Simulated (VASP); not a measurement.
# ZnS (F-43m) in VASP: notebook

Runs on ZnS. Level: PBE. Tasks: relaxation of cell and atoms, single point.

Everything below comes from runs of VASP 6.6.1. Logs are shortened: lines on timing, memory, paths and dates and some standing lists are left out, and cuts for length are marked.

## (1) The cell of the first run

Symmetry: F-43m, No. 216, cubic system. Conventional cell: a = 5.134 Å, b = 5.134 Å, c = 5.134 Å, α = 90.00°, β = 90.00°, γ = 90.00°. Within 2.9 Å of Zn (site symmetry -43m) lie 4 S at 2.22 Å. S (site symmetry -43m) has 4 Zn at 2.22 Å within 2.9 Å.

## (2) Relaxation of cell and atoms, PBE, target pressure 35 GPa, at which the enthalpy is minimised

INCAR reads:

```
SYSTEM = ZnS
PREC = Accurate
ENCUT = 600
EDIFF = 1E-7
ISMEAR = 0
SIGMA = 0.01
LREAL = .FALSE.
LASPH = .TRUE.
NELM = 60
ALGO = Normal
ISIF = 3
LWAVE = .FALSE.
LCHARG = .FALSE.
GGA = PE
IBRION = 2
NSW = 80
EDIFFG = -0.001
PSTRESS = 350.0
```

KPOINTS reads:

```
regular mesh
0
G
  10 10 10
  0 0 0
```

POSCAR reads:

```
ZnS
1.0
    0.0000000000      2.5671370829      2.5671370829
    2.5671370829      0.0000000000      2.5671370829
    2.5671370829      2.5671370829      0.0000000000
Zn S
1 1
Direct
    0.0000000000      0.0000000000      0.0000000000
    0.7500000000      0.7500000000      0.7500000000
```

Potentials or basis: VASP PAW PBE potentials, release 64 (Zn, S).

Run with:

```bash
> cat potpaw_PBE.64/Zn/POTCAR potpaw_PBE.64/S/POTCAR > POTCAR
> mpirun -np 1 vasp_std > vasp.out
```

OUTCAR:

```text
SYSTEM = ZnS
   PREC = Accurate
   ENCUT = 600
   EDIFF = 1E-7
   ISMEAR = 0
   LREAL = .FALSE.
   LASPH = .TRUE.
   NELM = 60
   ISIF = 3
   GGA = PE
   IBRION = 2
   NSW = 80
   EDIFFG = -0.001
   PSTRESS = 350.0

 ion  position               nearest neighbor table
   1  0.000  0.000  0.000-   2 2.22   2 2.22   2 2.22   2 2.22
   2  0.750  0.750  0.750-   1 2.22   1 2.22   1 2.22   1 2.22

  LATTYP: Found a face centered cubic cell.
 ALAT       =     5.1342741658

  Lattice vectors:

 A1 = (   0.0000000000,   2.5671370829,   2.5671370829)
 A2 = (   2.5671370829,   0.0000000000,   2.5671370829)
 A3 = (   2.5671370829,   2.5671370829,   0.0000000000)

Analysis of symmetry for initial positions (statically):
=====================================================================
 Subroutine PRICEL returns:
 Original cell was already a primitive cell.

 Routine SETGRP: Setting up the symmetry group for a
 face centered cubic supercell.

 Subroutine GETGRP returns: Found 24 space group operations
 (whereof 24 operations were pure point group operations)
 out of a pool of 48 trial point group operations.

The static configuration has the point symmetry T_d .

Analysis of symmetry for dynamics (positions and initial velocities):
=====================================================================
 Subroutine PRICEL returns:
 Original cell was already a primitive cell.

 Routine SETGRP: Setting up the symmetry group for a
 face centered cubic supercell.

 Subroutine GETGRP returns: Found 24 space group operations
 (whereof 24 operations were pure point group operations)
 out of a pool of 48 trial point group operations.

The dynamic configuration has the point symmetry T_d .

 Subroutine INISYM returns: Found 24 space group operations
 (whereof 24 operations are pure point group operations),
 and found     1 'primitive' translations

----------------------------------------------------------------------------------------

                                     Primitive cell

  volume of cell :      33.8359

  direct lattice vectors                    reciprocal lattice vectors
     0.000000000  2.567137083  2.567137083    -0.194769498  0.194769498  0.194769498
     2.567137083  0.000000000  2.567137083     0.194769498 -0.194769498  0.194769498
     2.567137083  2.567137083  0.000000000     0.194769498  0.194769498 -0.194769498

  length of vectors
     3.630480079  3.630480079  3.630480079     0.337350666  0.337350666  0.337350666

  position of ions in fractional coordinates (direct lattice)
     0.000000000  0.000000000  0.000000000
     0.750000000  0.750000000  0.750000000

  ion indices of the primitive-cell ions
   primitive index   ion index
                 1           1
                 2           2

----------------------------------------------------------------------------------------

 KPOINTS: regular mesh

Automatic generation of k-mesh.
 Grid dimensions read from file:
 generate k-points for:   10   10   10

 Generating k-lattice:

  Cartesian coordinates                     Fractional coordinates (reciprocal lattice)
    -0.019476950  0.019476950  0.019476950     0.100000000  0.000000000  0.000000000
     0.019476950 -0.019476950  0.019476950     0.000000000  0.100000000  0.000000000
     0.019476950  0.019476950 -0.019476950     0.000000000  0.000000000  0.100000000

  Length of vectors
     0.033735067  0.033735067  0.033735067

  Shift w.r.t. Gamma in fractional coordinates (k-lattice)
     0.000000000  0.000000000  0.000000000

 Subroutine IBZKPT returns following result:
 ===========================================

 Found     47 irreducible k-points:

 Following reciprocal coordinates:
            Coordinates               Weight
  0.000000  0.000000  0.000000      1.000000
  0.100000  0.000000  0.000000      8.000000
  0.200000  0.000000  0.000000      8.000000
  0.300000  0.000000  0.000000      8.000000
  0.400000  0.000000  0.000000      8.000000
  0.500000  0.000000  0.000000      4.000000
[... 16 lines left out ...]
  0.300000  0.300000  0.000000      6.000000
  0.400000  0.300000  0.000000     24.000000
 [... further k-points ...]
   k-points           NKPTS =     47   k-points in BZ     NKDIM =     47   number of bands    NBANDS=     13
   number of dos      NEDOS =    301   number of ions     NIONS =      2
   total plane-waves  NPLWV =  27000
   dimension x,y,z NGX =    30 NGY =   30 NGZ =   30
   dimension x,y,z NGXF=    60 NGYF=   60 NGZF=   60
   ions per type =               1   1
   NGX,Y,Z   is equivalent  to a cutoff of  13.74, 13.74, 13.74 a.u.
   NGXF,Y,Z  is equivalent  to a cutoff of  27.48, 27.48, 27.48 a.u.
 SYSTEM =  ZnS
   PREC   = accura    normal or accurate (medium, high low for compatibility)
   ISTART =      0    job   : 0-new  1-cont  2-samecut
   ICHARG =      2    charge: 1-file 2-atom 10-const
   ISPIN  =      1    spin polarized calculation?
   LNONCOLLINEAR =      F non collinear calculations
[... 26 lines left out ...]
  Fermi-wavevector in a.u.,A,eV,Ry     =   1.326498  2.506718 23.940771  1.759597
  Thomas-Fermi vector in A             =   2.455880
   LORBIT       =      0    0 simple, 1 ext, 2 COOP (PROOUT), +10 PAW based schemes
   GGA     = PE    functional components
   LHFCALC =     F    Hartree Fock is set to
   AEXX    =    0.0000 exact exchange contribution
   IVDW    =     0    specifies the selected vdW correction
   LEPSILON=     F    determine dielectric tensor
   LRPA    =     F    only Hartree local field effects (RPA)
 conjugate gradient relaxation of ions
 non-spin polarized calculation
 Gauss-broadening in eV      SIGMA  =   0.01
  energy-cutoff  :      600.00
  volume of cell :       33.84
 maximum number of plane-waves:      1158
 NGX is ok and might be reduce to    30

--------------------------------------- Ionic step        1  -------------------------------------------

 number of electron      18.0000013 magnetization

 Free energy of the ion-electron system (eV)
  ---------------------------------------------------
  ext. energy  EPLUGINS =         0.00000000
  ---------------------------------------------------
  free energy    TOTEN  =        -6.53231089 eV

  energy without entropy =       -6.53231089  energy(sigma->0) =       -6.53231089

 E-fermi :   3.7328     XC(G=0): -10.3729

 val. band max:        3.6801568298   @ k =   0.0000   0.0000   0.0000
 cond. band min:       6.4964356901   @ k =   0.0000   0.0000   0.0000
 fundamental gap:      2.8162788603
 Fermi energy:         3.7327590197

 k-point     1 :       0.0000    0.0000    0.0000
  band No.  band energies     occupation
      1     -10.6602      2.00000
      2      -3.4121      2.00000
      3      -3.4121      2.00000
      4      -3.4121      2.00000
      5      -2.7149      2.00000
      6      -2.7149      2.00000
      7       3.6802      2.00000
      8       3.6802      2.00000
      9       3.6802      2.00000
     10       6.4964      0.00000
     11       9.9114      0.00000
     12       9.9114      0.00000
     13       9.9114      0.00000
[... 353 lines left out ...]
 k-point    24 :       0.4000    0.3000    0.0000
  band No.  band energies     occupation
      1      -9.3900      2.00000
      2      -3.5569      2.00000
      3      -3.0775      2.00000
      4      -3.0720      2.00000
      5      -2.7074      2.00000
      6      -2.6295      2.00000
      7      -0.4958      2.00000
      8       1.1582      2.00000
      9       1.4110      2.00000
     10       7.4526      0.00000
     11       8.4835      0.00000
     12      13.0032      0.00000
     13      13.8345      0.00000

 [... further k-points ...]
[... 5 lines left out ...]
  --------------------------------------------------------------------------------------
  -------------------------------------------------------------------------------------
  Total        3.8559005      3.8559005      3.8559005     -0.0000000     -0.0000000     -0.0000000
  in kB      182.5825311    182.5825311    182.5825311     -0.0000000     -0.0000000     -0.0000000
  external PRESSURE =    -167.4174689 kB  Pullay stress =     350.0000000 kB
[... 251 lines left out ...]
  enthalpy is  TOTEN    =         0.6831217115 eV   P V=        6.7068668426

--------------------------------------- Ionic step        8  -------------------------------------------

 number of electron      17.9999995 magnetization

 Free energy of the ion-electron system (eV)
  ---------------------------------------------------
  ext. energy  EPLUGINS =         0.00000000
  ---------------------------------------------------
  free energy    TOTEN  =        -6.02434522 eV

  energy without entropy =       -6.02434522  energy(sigma->0) =       -6.02434522

 E-fermi :   4.9000     XC(G=0): -10.8631

 val. band max:        4.8308720287   @ k =   0.0000   0.0000   0.0000
 cond. band min:       7.5527427765   @ k =   0.5000   0.5000   0.0000
 fundamental gap:      2.7218707478
 Fermi energy:         4.8999897236

 k-point     1 :       0.0000    0.0000    0.0000
  band No.  band energies     occupation
      1     -10.4075      2.00000
      2      -2.8914      2.00000
      3      -2.8914      2.00000
      4      -2.8914      2.00000
      5      -2.0542      2.00000
      6      -2.0542      2.00000
      7       4.8309      2.00000
      8       4.8309      2.00000
      9       4.8309      2.00000
     10       8.1146      0.00000
     11      10.8926      0.00000
     12      10.8926      0.00000
     13      10.8926      0.00000
[... 353 lines left out ...]
 k-point    24 :       0.4000    0.3000    0.0000
  band No.  band energies     occupation
      1      -8.9136      2.00000
      2      -3.1317      2.00000
      3      -2.4939      2.00000
      4      -2.4919      2.00000
      5      -2.0630      2.00000
      6      -1.9457      2.00000
      7       0.3451      2.00000
      8       1.9135      2.00000
      9       2.1943      2.00000
     10       8.3571      0.00000
     11       9.5841      0.00000
     12      14.5337      0.00000
     13      15.2112      0.00000

 [... further k-points ...]
[... 5 lines left out ...]
  --------------------------------------------------------------------------------------
  -------------------------------------------------------------------------------------
  Total        6.7064170      6.7064170      6.7064170     -0.0000000      0.0000000     -0.0000000
  in kB      349.9452107    349.9452107    349.9452107     -0.0000000      0.0000000     -0.0000000
  external PRESSURE =      -0.0547893 kB  Pullay stress =     350.0000000 kB
[... 17 lines left out ...]
  FREE ENERGIE OF THE ION-ELECTRON SYSTEM (eV)
  ---------------------------------------------------
  free  energy   TOTEN  =        -6.0243452167 eV

  energy  without entropy=       -6.0243452167  energy(sigma->0) =       -6.02434522

  enthalpy is  TOTEN    =         0.6831217937 eV   P V=        6.7074670104

 reached required accuracy - stopping structural energy minimisation
```

It took 2.5 min on 1 thread of Intel Xeon Platinum 8259CL at 2.50GHz (Skylake/Cascade Lake), shared host; peak memory 0.18 GiB.

Results:

```yaml
Free_energy: -6.0243 eV
Relaxed_volume: 15.35 Å³/atom
Relaxed_cell: a = 3.515 Å, b = 3.515 Å, c = 3.515 Å, α = 60.00°, β = 60.00°, γ = 60.00°
Space_group_after_relaxing_to_0.1_Å: F-43m (No. 216)
Energy_change_on_relaxing_the_run_minimises_the_enthalpy: +254.0 meV/atom
Ionic_steps: 8
Pressure_after_relaxing: 35.0 GPa
Band_gap_on_the_k_mesh: 2.72 eV (least direct gap 3.28 eV)
```

The path:
```
step  energy change (eV)  largest force (eV/Å)  pressure (GPa)  volume (Å³)
   1              0.0000                0.0000           18.26        33.84
   2              2.1824                0.0000           82.56        25.90
   3              0.4752                0.0000           33.99        30.86
   4              0.5030                0.0000           34.85        30.73
   5              0.5162                0.0000           35.25        30.67
   6              0.4960                0.0000           34.63        30.76
   7              0.5086                0.0000           35.02        30.70
   8              0.5080                0.0000           34.99        30.70
```

Final structure:
```yaml
crystal:
  lattice:
    - [0.00000, 2.48537, 2.48537]
    - [2.48537, 0.00000, 2.48537]
    - [2.48537, 2.48537, 0.00000]
  atoms:
    - { symbol: Zn, position: [0.00000, 0.00000, 0.00000] }
    - { symbol: S, position: [0.75000, 0.75000, 0.75000] }
```

Caveat: the cell is relaxed towards a set pressure, so the run minimises the enthalpy, not the energy. A k mesh can miss the band edges.

## (3) Relaxation of cell and atoms, PBE, target pressure 7 GPa, at which the enthalpy is minimised

This run uses another cell than the first one, of 20.16 Å³/atom.

INCAR reads:

```
SYSTEM = ZnS
PREC     = Accurate       ! precision mode
ENCUT    = 600            ! plane-wave cutoff, eV
EDIFF    = 1E-7           ! SCF threshold, eV
ISMEAR   = 0              ! smearing method
SIGMA    = 0.01           ! smearing width, eV
LREAL    = .False.        ! projectors in reciprocal space
LASPH    = .True.         ! aspherical terms in the spheres
NELM     = 60             ! most SCF steps
ALGO     = Normal         ! electronic algorithm
ISIF     = 3              ! what is computed and relaxed
LWAVE    = .False.        ! write WAVECAR
LCHARG   = .False.        ! write CHGCAR
GGA      = PE             ! functional
IBRION   = 2              ! ionic algorithm
NSW      = 80             ! ionic steps
EDIFFG   = -0.001         ! ionic threshold
PSTRESS  = 70.0
```

KPOINTS reads:

```
Automatic mesh
0
Gamma
  10 10 10
  0 0 0
```

POSCAR reads:

```
ZnS
1.0
    0.0000000000      2.7216977295      2.7216977295
    2.7216977295      0.0000000000      2.7216977295
    2.7216977295      2.7216977295      0.0000000000
Zn S
1 1
Direct
    0.0000000000      0.0000000000      0.0000000000
    0.7500000000      0.7500000000      0.7500000000
```

Potentials or basis: VASP PAW PBE potentials, release 64 (Zn, S).

Run with:

```bash
> cat potpaw_PBE.64/Zn/POTCAR potpaw_PBE.64/S/POTCAR > POTCAR
> mpirun -np 1 vasp_std > vasp.out
```

Wall time 1.8 min (1 thread of Intel Xeon Platinum 8259CL at 2.50GHz (Skylake/Cascade Lake), shared host); peak memory 0.2 GiB.

Results (log left out):

```yaml
Free_energy: -6.7871 eV
Relaxed_volume: 18.58 Å³/atom
Relaxed_cell: a = 3.746 Å, b = 3.746 Å, c = 3.746 Å, α = 60.00°, β = 60.00°, γ = 60.00°
Space_group_after_relaxing_to_0.1_Å: F-43m (No. 216)
Energy_change_on_relaxing_the_run_minimises_the_enthalpy: +32.7 meV/atom
Ionic_steps: 8
Pressure_after_relaxing: 7.0 GPa
Band_gap_on_the_k_mesh: 2.38 eV
```

The path:
| step | energy change (eV) | largest force (eV/Å) | pressure (GPa) | volume (Å³) |
| --- | --- | --- | --- | --- |
| 1 | 0.0000 | 0.0000 | 0.16 | 40.32 |
| 2 | 0.1631 | 0.0000 | 11.97 | 35.50 |
| 3 | 0.0654 | 0.0000 | 6.98 | 37.17 |
| 4 | 0.0681 | 0.0000 | 7.14 | 37.11 |
| 5 | 0.0645 | 0.0000 | 6.94 | 37.19 |
| 6 | 0.0657 | 0.0000 | 7.03 | 37.16 |
| 7 | 0.0654 | 0.0000 | 6.98 | 37.17 |
| 8 | 0.0655 | 0.0000 | 7.00 | 37.17 |

Final structure:
```
Zn S
1.0
     0.00000    2.64879    2.64879
     2.64879    0.00000    2.64879
     2.64879    2.64879    0.00000
Zn S
1 1
Direct
  0.00000 0.00000 0.00000
  0.75000 0.75000 0.75000
```

Levels at points of the mesh, in eV from the valence-band top:
```tsv
k point	band 7	band 8	band 9	band 10	band 11	band 12
(0.00, 0.00, 0.00)	0.00	0.00	0.00	2.38	6.35	6.35
(0.50, 0.00, 0.00)	-5.68	-0.96	-0.96	3.43	6.89	6.89
(0.50, 0.50, 0.00)	-4.80	-2.44	-2.44	3.27	4.06	11.42
```

Caveat: the cell is relaxed towards a set pressure, so the run minimises the enthalpy, not the energy.

## (4) Single point, PBE

This run uses another cell than the first one, of 20.46 Å³/atom.

INCAR reads:

```
ALGO = Normal ; EDIFF = 1E-6
ENCUT = 500 ; GGA = PE
GGA_COMPAT = False ; ISIF = 2
ISMEAR = 0 ; LASPH = True
LCHARG = False ; LREAL = False
LWAVE = False ; NBANDS = 16
NELM = 120 ; PREC = Accurate
SIGMA = 0.01
```

KPOINTS reads:

```
k-points
0
Gamma
  10 10 10
```

POSCAR reads:

```
ZnS
1.0
    0.0000000000      2.7351568570      2.7351568570
    2.7351568570      0.0000000000      2.7351568570
    2.7351568570      2.7351568570      0.0000000000
Zn S
1 1
Direct
    0.0000000000      0.0000000000      0.0000000000
    0.7500000000      0.7500000000      0.7500000000
```

Run with:

```bash
> cat potpaw_PBE.64/Zn/POTCAR potpaw_PBE.64/S/POTCAR > POTCAR
> mpirun -np 1 vasp_std > vasp.out
```

Run time: 15 s. Hardware: 1 thread of Intel Xeon Platinum 8488C (Sapphire Rapids), shared host; peak memory 0.17 GiB.

It converged, with:

| Property | Result |
| --- | --- |
| Free energy | -6.8511 eV |
| Pressure | -0.9 GPa |
| Band gap on the k mesh | 1.96 eV |

Levels at points of the mesh, in eV from the valence-band top:
```tsv
k point	band 6	band 7	band 8	band 9	band 10	band 11	band 12	band 13
(0.00, 0.00, 0.00)	-5.74	0.00	0.00	0.00	1.96	6.42	6.42	6.42
(0.50, 0.00, 0.00)	-5.55	-5.05	-0.81	-0.81	3.24	6.94	6.94	8.74
(0.50, 0.50, 0.00)	-5.54	-4.42	-2.09	-2.09	3.49	4.07	10.73	11.72
```

## (5) Relaxation of cell and atoms, PBE, target pressure -1 GPa, at which the enthalpy is minimised

This run uses another cell than the first one, of 20.16 Å³/atom.

INCAR reads:

```
ALGO = Normal ; EDIFF = 1E-7
EDIFFG = -0.001 ; ENCUT = 500
GGA = PE ; GGA_COMPAT = F
IBRION = 2 ; ISIF = 3
ISMEAR = 0 ; LASPH = T
LCHARG = F ; LREAL = F
LWAVE = F ; NELM = 120
NELMIN = 4 ; NSW = 80
PREC = Accurate ; PSTRESS = -10.0
SIGMA = 0.01
```

KPOINTS is that of step 4.

POSCAR reads:

```
ZnS
1.0
    0.0000000000      2.7216977293      2.7216977293
    2.7216977293      0.0000000000      2.7216977293
    2.7216977293      2.7216977293      0.0000000000
Zn S
1 1
Direct
    0.0000000000      0.0000000000      0.0000000000
    0.7500000000      0.7500000000      0.7500000000
```

Run with:

```bash
> cat potpaw_PBE.64/Zn/POTCAR potpaw_PBE.64/S/POTCAR > POTCAR
> mpirun -np 1 vasp_std > vasp.out
```

Wall time 30 s (1 thread of Intel Xeon Platinum 8488C (Sapphire Rapids), shared host); peak memory 0.17 GiB.

It converged, with:

* Free energy: -6.8505 eV
* Relaxed volume: 20.50 Å³/atom
* Relaxed cell: a = 3.871 Å, b = 3.871 Å, c = 3.871 Å, α = 60.00°, β = 60.00°, γ = 60.00°
* Space group after relaxing (to 0.1 Å): F-43m (No. 216)
* Energy change on relaxing (the run minimises the enthalpy): +0.9 meV/atom
* Ionic steps: 3
* Pressure after relaxing: -1.0 GPa
* Band gap on the k mesh: 1.95 eV

The path:
| step | energy change (eV) | largest force (eV/Å) | pressure (GPa) | volume (Å³) |
| --- | --- | --- | --- | --- |
| 1 | 0.0000 | 0.0000 | 0.15 | 40.32 |
| 2 | 0.0030 | 0.0000 | -1.25 | 41.17 |
| 3 | 0.0019 | 0.0000 | -1.00 | 41.01 |

Final structure:
```xyz
2
Lattice="0.0000 2.7371 2.7371 2.7371 0.0000 2.7371 2.7371 2.7371 0.0000" Properties=species:S:1:pos:R:3 pbc="T T T"
Zn    0.0000    0.0000    0.0000
S     4.1056    4.1056    4.1056
```

Levels at points of the mesh, in eV from the valence-band top:
| k point | band 7 | band 8 | band 9 | band 10 | band 11 | band 12 |
| --- | --- | --- | --- | --- | --- | --- |
| (0.00, 0.00, 0.00) | 0.00 | 0.00 | 0.00 | 1.95 | 6.42 | 6.42 |
| (0.50, 0.00, 0.00) | -5.04 | -0.81 | -0.81 | 3.23 | 6.94 | 6.94 |
| (0.50, 0.50, 0.00) | -4.41 | -2.08 | -2.08 | 3.49 | 4.07 | 10.71 |

Caveat: the cell is relaxed towards a set pressure, so the run minimises the enthalpy, not the energy.

## (6) The runs side by side

| task | cell | cutoff (eV) | gap on the mesh (eV) | pressure (GPa) |
| --- | --- | --- | --- | --- |
| relaxation of cell and atoms | relaxed to 35 GPa from a = 3.630 Å, angles 60.0°, 2 atoms | 600 | 2.72 | 35.0 |
| relaxation of cell and atoms | relaxed to 7 GPa from a = 3.849 Å, angles 60.0°, 2 atoms | 600 | 2.38 | 7.0 |
| single point | a = 3.868 Å, angles 60.0°, 2 atoms | 500 | 1.96 | -0.9 |
| relaxation of cell and atoms | relaxed to -1 GPa from a = 3.849 Å, angles 60.0°, 2 atoms | 500 | 1.95 | -1.0 |

Alike in all rows: level PBE; potentials or basis VASP PAW PBE potentials, release 64 (Zn, S); no spin polarisation; k mesh 10 × 10 × 10; smearing gaussian 0.01 eV.

Caveats: the cell is relaxed towards a set pressure, so the run minimises the enthalpy, not the energy (at least some runs).

Absolute energies hang on the potentials; compare differences alone.
